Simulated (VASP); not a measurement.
Here is a VASP 6.6.1 calculation.

The input INCAR:

```
SYSTEM = ZrBS
ALGO = Normal
EDIFF = 1E-6
ENCUT = 420
GGA = PE
GGA_COMPAT = .FALSE.
ISIF = 2
ISMEAR = -1
LASPH = .TRUE.
LCHARG = .TRUE.
LELF = .TRUE.
LREAL = .FALSE.
LVHAR = .TRUE.
LWAVE = .FALSE.
NBANDS = 54
NELM = 120
PREC = Accurate
SIGMA = 0.05
```

The input KPOINTS:

```
k-points
0
G
  3 3 3
  0 0 0
```

The input POSCAR:

```
ZrBS
1.0
    5.6443940000     -0.0568960000     -0.0621700000
   -0.0568960000      5.6816060000     -0.0950150000
   -0.0621700000     -0.0950150000      5.6976690000
Zr B S
4 4 4
Direct
    0.2947756619      0.3118373452      0.3135544427
    0.2156572222      0.6611253133      0.8256224135
    0.8024670634      0.2093979890      0.6966763649
    0.6902069882      0.8471661955      0.1865339430
    1.0381555405      1.0181013767      0.9599325676
    0.3991156539     -0.0411507818      0.5525063107
    0.5818079902      0.4416870551      0.0035918019
   -0.0821388260      0.5914627088      0.4452186076
    0.5919226513      0.6026555031      0.5568919753
    0.9033681334      0.4587726506      0.0789181822
    0.0863008041      0.9069413640      0.4163166296
    0.4163210869      0.0751184099      0.9146261493
```

Potentials or basis: VASP PAW PBE potentials, release 64 (Zr_sv, B, S).

Launch:

```console
$ cat potpaw_PBE.64/Zr_sv/POTCAR potpaw_PBE.64/B/POTCAR potpaw_PBE.64/S/POTCAR > POTCAR
$ mpirun -np 1 vasp_std > vasp.out
```

**Question.** Estimate the largest force.

**Answer.** 1.608 eV/Å.

**Question.** Estimate the pressure.

**Answer.** -2.2 GPa.

**Question.** What does it give for the band gap on the k mesh?

**Answer.** Zero (bands 42 and 43 overlap by 0.32 eV).

Forces in eV/Å, atoms in the order of the input:
```
Zr  -0.277  0.335 -0.398
Zr   0.106 -0.431 -0.433
Zr  -0.610 -0.407 -0.955
Zr   0.052  0.586 -0.942
B    0.698 -0.240 -0.054
B    0.539  0.821 -0.523
B   -0.753  0.198  1.038
B    0.914 -0.695  1.126
S   -0.365 -0.389 -0.862
S    0.453  0.779  0.062
S   -0.245  0.156  1.446
S   -0.512 -0.714  0.496
```

Caveat: the k points lie up to 0.37 Å⁻¹ apart; forces of over 1 eV/Å act on the atoms, so gaps and moduli don't describe the material at rest.

Cost: the PBE single point behind this (12 atoms in its input) took 2.2 min of wall time on one MPI rank of Intel Xeon 8481C. The host was shared with other jobs.
